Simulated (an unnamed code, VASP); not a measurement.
## One calculation of Mg3SiO, two programs

Contents of POSCAR:

```
Mg3SiO
1.0
    4.1836345404      0.0000000000      0.0000000000
    0.0000000000      4.1836345404      0.0000000000
    0.0000000000      0.0000000000      4.1836345404
Si O Mg
1 1 3
Direct
    0.0000000000      0.0000000000      0.0000000000
    0.5000000000      0.5000000000      0.5000000000
    0.5000000000      0.5000000000      0.0000000000
    0.5000000000      0.0000000000      0.5000000000
    0.0000000000      0.5000000000      0.5000000000
```

File INCAR.step1:

```
SYSTEM = Mg3SiO
ALGO = Normal
EDIFF = 1E-5
ENCUT = 920
GGA = PE
GGA_COMPAT = .FALSE.
ISMEAR = -1
LASPH = .TRUE.
LCHARG = .FALSE.
LREAL = .FALSE.
LWAVE = .TRUE.
NBANDS = 28
NELM = 120
PREC = Accurate
SIGMA = 0.02
```

The input INCAR.step2:

```
SYSTEM = Mg3SiO
ALGO = Normal
EDIFF = 1E-6
ENCUT = 920
GGA_COMPAT = .FALSE.
ISIF = 2
ISMEAR = -1
ISTART = 1
LASPH = .TRUE.
LCHARG = .FALSE.
LMIXTAU = .TRUE.
LREAL = .FALSE.
LWAVE = .FALSE.
METAGGA = R2SCAN
NBANDS = 28
NELM = 120
PREC = Accurate
SIGMA = 0.02
```

The input KPOINTS:

```
k-points
0
G
  6 6 6
  0 0 0
```

Input for the unnamed code:

```yaml
crystal:
  lattice:
    - [4.1836345404, 0.0, 0.0]
    - [0.0, 4.1836345404, 0.0]
    - [0.0, 0.0, 4.1836345404]
  atoms:
    - { symbol: Si, position: [0.0, 0.0, 0.0] }
    - { symbol: O, position: [0.5, 0.5, 0.5] }
    - { symbol: Mg, position: [0.5, 0.5, 0.0] }
    - { symbol: Mg, position: [0.5, 0.0, 0.5] }
    - { symbol: Mg, position: [0.0, 0.5, 0.5] }
kpoints:
  mp_grid: { grid: [6, 6, 6] }
  band_path:
    path:
      - [0.0, 0.0, 0.0]
      - [0.0, 0.5, 0.0]
      - [0.5, 0.5, 0.0]
      - [0.5, 0.5, 0.5]
      - [0.4, 0.5, 0.0]
      - [0.5, 0.5, 0.1]
    npoints: 1
hamiltonian:
  xc: r2scan
scf:
  occupations: { method: fermi_dirac, width: 0.02 }
  n_extra_bands: 5
output:
  forces: true
  stress: true
  eigenvalues: true
```

Alike in both runs: task single point; functional r2SCAN; k mesh 6 × 6 × 6; occupations fermi-dirac, width 0.02 eV; no spin polarisation.

|  | VASP | unnamed code |
| --- | --- | --- |
| version | VASP 6.6.1 | unnamed code |
| potentials or method | VASP PAW PBE potentials, release 64 (Si, O, Mg_sv) | plane waves, PAW |
| plane-wave cutoff (eV) | 920 | 500 |
| valence electrons in the cell | 40 | 40 |

|  | VASP | unnamed code | unnamed code less VASP |
| --- | --- | --- | --- |
| pressure (GPa) | 0.4 | 0.0 | -0.33 |

VASP's potentials were made for PBE, not for r2SCAN.

How long it took:

- unnamed code: 2.9 s of wall time on 2 threads of an AMD EPYC 7R13 (Zen 3), started by `dft run input.yaml --threads 2 --pin off --max-ram 20275MiB --backend cpu --events-out ev --progress --plain --runs-dir out`.

Each time is that of a single run on a shared host, so it is rough. A time includes anything else that the run computed. The unnamed code was a development build. These times show the scale of the cost.
